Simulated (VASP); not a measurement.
## Nd2Hf2F: relaxation of cell and atoms with PBE

Nd2Hf2F:

```
CELL_PARAMETERS angstrom
3.92044 0.00000 0.00000
0.00000 3.92044 0.00000
0.00000 0.00000 8.90401
ATOMIC_POSITIONS crystal
Nd 0.50000 0.50000 0.20047
Nd 0.50000 0.50000 0.79953
Hf 0.00000 0.50000 0.50000
Hf 0.50000 0.00000 0.50000
F 0.00000 0.00000 0.00000
```

The cell was generated, and may not be a known phase.

| Item | Value |
| --- | --- |
| Program | VASP 6.6.1 |
| Task | relaxation of cell and atoms |
| Functional | PBE |
| Potentials or basis | VASP PAW PBE potentials, release 64 (Nd_3, Hf_pv, F), 4f in core |
| Cutoff | 600 eV |
| k mesh | 10 × 10 × 4 |
| Occupations | gaussian, width 0.1 eV |
| Spin | no spin polarisation |
| Dipole correction | no |
| Further INCAR settings | ALGO = Normal; EDIFF = 1e-07; IBRION = 2; EDIFFG = -0.01; NSW = 100; ISIF = 3 |

| Quantity | Value |
| --- | --- |
| Relaxed volume | 27.45 Å³/atom |
| Relaxed cell | a = 3.900 Å, b = 3.900 Å, c = 9.023 Å, α = 90.00°, β = 90.00°, γ = 90.00° |
| Space group after relaxing (to 0.1 Å) | P4/mmm (No. 123) |
| Energy gained by relaxing | 2.9 meV/atom |
| Ionic steps | 7 |
| Pressure after relaxing | 0.0 GPa |
| Band gap on the k mesh | zero (an odd number of electrons rules out a gap without spin polarisation) |

Forces on the atoms (eV/Å):
```
Nd   0.000  0.000 -0.003
Nd   0.000  0.000  0.003
Hf   0.000  0.000  0.000
Hf   0.000  0.000  0.000
F    0.000  0.000  0.000
```

The path:
```tsv
step	energy change (eV)	largest force (eV/Å)	pressure (GPa)	volume (Å³)
1	0.0000	0.2097	0.38	136.85
2	-0.0130	0.0401	-0.21	138.12
3	-0.0131	0.0189	-0.28	138.29
4	-0.0141	0.0297	0.01	137.40
5	-0.0141	0.0291	-0.01	137.45
6	-0.0142	0.0217	0.00	137.39
7	-0.0143	0.0030	0.01	137.23
```

Final structure:
```cif
data_structure
_symmetry_space_group_name_H-M 'P 1'
_symmetry_Int_Tables_number 1
_cell_length_a 3.8999
_cell_length_b 3.8999
_cell_length_c 9.0231
_cell_angle_alpha 90.000
_cell_angle_beta 90.000
_cell_angle_gamma 90.000
_cell_volume 137.23
loop_
_atom_site_label
_atom_site_type_symbol
_atom_site_fract_x
_atom_site_fract_y
_atom_site_fract_z
_atom_site_occupancy
Nd1 Nd 0.50000 0.50000 0.19841 1
Nd2 Nd 0.50000 0.50000 0.80159 1
Hf1 Hf 0.00000 0.50000 0.50000 1
Hf2 Hf 0.50000 0.00000 0.50000 1
F1 F 0.00000 0.00000 0.00000 1
```

Levels at points of the mesh, in eV from the Fermi level:
| k point | band 21 | band 22 | band 23 | band 24 | band 25 | band 26 | band 27 | band 28 |
| --- | --- | --- | --- | --- | --- | --- | --- | --- |
| (0.00, 0.00, 0.00) | -1.99 | -1.41 | -1.24 | -0.88 | -0.30 | -0.30 | -0.07 | 0.48 |
| (0.50, 0.00, 0.00) | -0.98 | -0.74 | -0.69 | -0.13 | 0.06 | 0.93 | 1.15 | 1.40 |
| (0.50, 0.50, 0.00) | -1.83 | -1.75 | -0.64 | -0.51 | 0.12 | 0.12 | 1.14 | 1.14 |
| (0.00, 0.00, 0.50) | -2.24 | -1.41 | -1.37 | -0.62 | -0.43 | -0.39 | -0.39 | -0.19 |
| (0.50, 0.00, 0.50) | -1.21 | -1.15 | -0.76 | -0.11 | 0.25 | 0.62 | 0.90 | 1.40 |
| (0.50, 0.50, 0.50) | -2.13 | -2.03 | -0.13 | 0.28 | 0.28 | 0.56 | 0.56 | 0.75 |

Run time: 25 min on 1 thread of Intel(R) Xeon(R) Platinum 8375C CPU @ 2.90GHz (Ice Lake), on a shared host, peak memory 0.49 GiB.

Caveat: spin-orbit coupling is left out, which moves the levels of the heavy elements; the 4f electrons are frozen in the core, so they carry no moment and show no levels; the run has no spin polarisation. With open d or f shells a metallic result of PBE can be an artefact of self-interaction; +U or a hybrid may open a gap.
